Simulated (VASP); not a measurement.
Write the native input for VASP 6.6.1 that does the following.

```yaml
Task: single point
Functional: PBE
Dispersion: D3(BJ)
Potentials_or_basis: VASP PAW PBE potentials, release 64 (Al, As)
Cutoff: 400 eV
k_mesh: 9 × 9 × 1
Occupations: gaussian, width 0.05 eV
Spin: no spin polarisation
Dipole_correction: yes
Further_INCAR_settings: ALGO = Normal; EDIFF = 1e-06; NBANDS = 16; NELMDL = -8
```

The structure of AlAs lies in POSCAR:

```
AlAs
1.0
    4.0381638309      0.0000000000      0.0000000000
   -2.0190819154      3.4971524622      0.0000000000
    0.0000000000      0.0000000000     18.4172773539
Al As
2 2
Direct
    0.3333333333      0.6666666667      0.2692384212
    0.1111111111      0.8888888889      0.4863518739
    0.6666666667      0.3333333333      0.2443357894
    0.4444444444      0.5555555556      0.4614492421
```

This cell differs from its parent crystal: layers slid over each other.

One way to write it, as run:

INCAR

```
SYSTEM = AlAs
ALGO     = Normal         ! electronic algorithm
DIPOL    = 0.5 0.5 0.365
EDIFF    = 1E-6           ! SCF threshold, eV
ENCUT    = 400            ! plane-wave cutoff, eV
GGA      = PE             ! functional
GGA_COMPAT= .False.      
IDIPOL   = 3            
ISIF     = 2              ! what is computed and relaxed
ISMEAR   = 0              ! smearing method
IVDW     = 12             ! dispersion correction
LASPH    = .True.         ! aspherical terms in the spheres
LCHARG   = .False.        ! write CHGCAR
LDIPOL   = .True.       
LREAL    = .False.        ! projectors in reciprocal space
LWAVE    = .False.        ! write WAVECAR
NBANDS   = 16             ! bands
NELM     = 120            ! most SCF steps
NELMDL   = -8           
PREC     = Accurate       ! precision mode
SIGMA    = 0.05           ! smearing width, eV
```

KPOINTS

```
k-points
0
Gamma
  9 9 1
  0 0 0
```

Potentials or basis: VASP PAW PBE potentials, release 64 (Al, As).

The run is started by

```sh
$ cat potpaw_PBE.64/Al/POTCAR potpaw_PBE.64/As/POTCAR > POTCAR
$ mpirun -np 1 vasp_std > vasp.out
```

Results of the run:

```json
{
 "Largest force": "0.268 eV/Å",
 "Band gap on the k mesh": "0.84 eV (least direct gap 1.02 eV)",
 "Dispersion energy per atom": "-0.185 eV"
}
```

Caveat: the cell differs from its parent crystal (layers slid over each other).

Wall time 2.7 min on 1 thread of Intel Xeon 8481C, on a shared host, peak memory 0.32 GiB.
